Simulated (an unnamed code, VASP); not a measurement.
# Co4F: VASP beside the unnamed code

```
Co F
1.0
    -2.33864    2.33864    2.33864
     2.33864   -2.33864    2.33864
     2.33864    2.33864   -2.33864
Co F
4 1
Direct
  0.00000 0.00000 0.50000
  0.50000 0.00000 0.00000
  0.50000 0.50000 0.50000
  0.00000 0.50000 0.00000
  0.00000 0.00000 0.00000
```

Change from the starting cell: species swapped into the NiHg4 type (Im-3m, No. 229).

Alike in both runs: task relaxation of cell and atoms; functional PBE; k mesh 6 × 6 × 6; occupations gaussian, width 0.1 eV; collinear spin.

|  | VASP | unnamed code |
| --- | --- | --- |
| version | VASP 6.6.1 | unnamed code |
| potentials or method | VASP PAW PBE potentials, release 64 (Co, F), cutoff 600 eV | scalar-relativistic, plane waves, PAW |
| valence electrons in the cell | 43 | 75 |

|  | VASP | unnamed code | unnamed code less VASP |
| --- | --- | --- | --- |
| gap on the k mesh at the Fermi level, each at its own relaxed structure (eV) | none | none | - |
| net moment per atom (μB) | 1.63 | 1.64 | +0.013 |
| size of the moment on the site where the two differ most (μB) | 2.01 | 1.99 | -0.019 |
| relaxed volume (Å³/atom) | 12.98 | 13.02 | +0.038 |
| relaxed cell length with the largest relative difference (Å) | 4.385 | 4.389 | +0.0043 |

Site moments also hang on the region over which each program counts them. A gap of «none» marks a metal or a gap that the smearing closes. VASP's potentials hold 43 valence electrons a cell and the unnamed code's 75, so a difference there can come from the potentials and not from the codes.

Noted on VASP's run: the volume moved by over 15 %.

Time and hardware:

- unnamed code: 91 s of wall time on 1 thread of an Arm Neoverse N1, started by `dft run input.yaml --threads 1 --pin off --max-ram 2560MiB --backend cpu --events-out ev --progress --plain --runs-dir out`.

Each run was timed once on a shared host, so it is rough. The unnamed code's time covers its whole relaxation, of 8 steps. The unnamed code was a development build. These times show the scale of the cost.
